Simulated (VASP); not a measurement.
Write the native input for VASP 6.6.1 that does the following.

* Task: single point
* Functional: PBE
* Dispersion: D3(BJ)
* Potentials or basis: VASP PAW PBE potentials, release 64 (N)
* Cutoff: 520 eV
* k mesh: 9 × 9 × 4
* Occupations: gaussian, width 0.02 eV
* Spin: no spin polarisation
* Dipole correction: no
* Further INCAR settings: ALGO = Normal; EDIFF = 1e-06; NBANDS = 18

The structure of N lies in POSCAR:

```
N
1.0
    3.7588126208      0.0000000000      0.0000000000
   -1.8794063104      3.2552272177      0.0000000000
    0.0000000000      0.0000000000      7.4438148970
N
4
Direct
    0.3333333333      0.6666666667      0.3240222300
    0.3333333333      0.6666666667      0.1759777700
    0.6666666667      0.3333333333      0.8240222300
    0.6666666667      0.3333333333      0.6759777700
```

One way to write it, as run:

INCAR

```
SYSTEM = N
ALGO = Normal
EDIFF = 1E-6
ENCUT = 520
GGA = PE
ISIF = 2
ISMEAR = 0
IVDW = 12
LASPH = .TRUE.
LCHARG = .TRUE.
LELF = .TRUE.
LREAL = .FALSE.
LVHAR = .TRUE.
LWAVE = .FALSE.
NBANDS = 18
NELM = 80
PREC = Accurate
SIGMA = 0.02
```

KPOINTS

```
k-points
0
G
  9 9 4
  0 0 0
```

Potentials or basis: VASP PAW PBE potentials, release 64 (N).

Launch:

```sh
$ cat potpaw_PBE.64/N/POTCAR > POTCAR
$ mpirun -np 1 vasp_std > vasp.out
```

It gave:

* Pressure: 2.1 GPa
* Largest force: 1.756 eV/Å
* Band gap on the k mesh: 7.05 eV (least direct gap 7.15 eV)
* Dispersion energy per atom: -0.054 eV

Caveat: the standard files for N, O and F lose accuracy on very short bonds; the stress differs along the axes, from -0 to 7 GPa; forces of over 1 eV/Å act on the atoms, so gaps and moduli don't describe the material at rest.

Wall time 78 s on 1 thread of Intel Xeon 8259CL, on a shared host, peak memory 0.21 GiB.
